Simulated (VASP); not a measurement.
The system is K2S.

```
K S
1.0
     0.00000    3.70694    3.70694
     3.70694    0.00000    3.70694
     3.70694    3.70694    0.00000
K S
2 1
Direct
  0.25000 0.25000 0.25000
  0.75000 0.75000 0.75000
  0.00000 0.00000 0.00000
```

Base run:

* Program: VASP 6.6.1
* Functional: r2SCAN
* Potentials or basis: VASP PAW PBE potentials, release 64 (K_sv, S)
* Cutoff: 550 eV
* k mesh: 6 × 6 × 6
* Occupations: gaussian, width 0.01 eV
* Spin: no spin polarisation

Its results: band gap on the k mesh 2.75 eV (least direct gap 2.94 eV); pressure 0.0 GPa.

Q: After a change of settings the same cell gave: band gap on the k mesh 2.27 eV (least direct gap 2.47 eV); pressure -0.5 GPa. Which change was it?
A. functional from r2SCAN to PBEsol; cutoff from 550 eV to 500 eV
B. functional from r2SCAN to PBE; cutoff from 550 eV to 500 eV; occupations from gaussian, width 0.01 eV to fermi-dirac, width 0.02 eV
C. functional from r2SCAN to PBE0; cutoff from 550 eV to 400 eV; k mesh from 6 × 6 × 6 to 4 × 4 × 4
D. functional from r2SCAN to PBE; cutoff from 550 eV to 500 eV; k mesh from 6 × 6 × 6 to 4 × 4 × 4

A: A.

Caveats: the PAW data sets were made with another functional, which shifts forces and pressure a little.

Timing: 7 timed runs behind this (inputs of 3 atoms) took 35 s to 36 min of wall time each (median 56 s), on one MPI rank of Intel Xeon Platinum 8259CL (Skylake/Cascade Lake). Among them: PBE single point (2 runs), 35 to 54 s each; PBE0 single point, 36 min. Launch command: `mpirun -np 1 vasp_std > vasp.out`. Each time covers all that its run computed. The hosts were shared, so the times are rough.
